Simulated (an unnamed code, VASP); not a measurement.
## Si32C: VASP beside the unnamed code

```xyz
33
Lattice="-5.4697 5.4697 5.4697 5.4697 -5.4697 5.4697 5.4697 5.4697 -5.4697" Properties=species:S:1:pos:R:3 pbc="T T T"
Si    1.4882    1.2734   -1.5164
Si    1.4151   -1.1223    1.4099
Si    6.7842    1.2287   -1.4556
Si    6.8871   -1.4885    1.3031
Si   -1.3897    1.3797    1.3641
Si    4.1903    3.9749   -1.3918
Si    4.2254    1.3965    1.4467
Si    4.0608   -1.5402    4.0700
Si    1.1822    6.3567   -1.2153
Si    1.4100    3.9347    1.4027
Si    1.4278    1.2445    4.1357
Si    1.3066   -1.4396    6.8679
Si   -1.2372    6.5778    1.2199
Si   -1.3793    4.0358    4.2026
Si   -1.4743    1.3908    6.6933
Si    4.0860    4.3277    4.0726
Si    2.9017    2.6218   -2.8834
Si    2.8293    0.1357    0.0539
Si    2.5942   -2.7748    2.6800
Si    8.1161    0.0640    0.0486
Si    0.0509    2.6051   -0.0448
Si   -0.0752    0.0683    2.8066
Si    5.5582    2.6243   -0.0141
Si    5.4351   -0.2346    2.6501
Si   -3.3492    2.9547    3.3769
Si    2.7922    5.2407   -0.0032
Si    2.7956    2.7025    2.8792
Si    2.7113   -0.1911    5.4981
Si    0.4204    8.7746   -0.3834
Si   -0.0545    5.2585    2.7370
Si    0.0352    2.6288    5.4232
Si   -0.0746    0.1181    8.0815
C     0.0318    7.0390    0.0254
```

Alike in both runs: functional PBE; k mesh 1 × 1 × 1; occupations fermi-dirac, width 0.01 eV; no spin polarisation.

The unnamed code relaxed the structure, and its values are those at the end. VASP's run is a single point on that final structure, the one shown.

|  | VASP | unnamed code |
| --- | --- | --- |
| version | VASP 6.6.1 | unnamed code |
| potentials or method | VASP PAW PBE potentials, release 64 (Si, C) | plane-wave PAW DFT |
| plane-wave cutoff (eV) | 520 | 420 |
| valence electrons in the cell | 132 | 132 |

VASP gave:

| Quantity | Value |
| --- | --- |
| rms of the force components (eV/Å) | 0.004 |

Task: Which values does the unnamed code return?

Result: rms of the force components (eV/Å): 0.003.

The functional is the same, so the differences come from potentials, cutoffs and numerics.

Cost of the runs:

- unnamed code: 20 s of wall time on 8 threads of an AMD EPYC 7R43 (Zen 3), started by `dft run input.yaml --threads 8 --pin off --max-ram 18841MiB --backend cpu --events-out ev --progress --plain --runs-dir out`.

Each run was timed once on a shared host, so it is rough. The unnamed code's time covers its whole relaxation, of 25 steps. The unnamed code was a development build. These times show the scale of the cost.
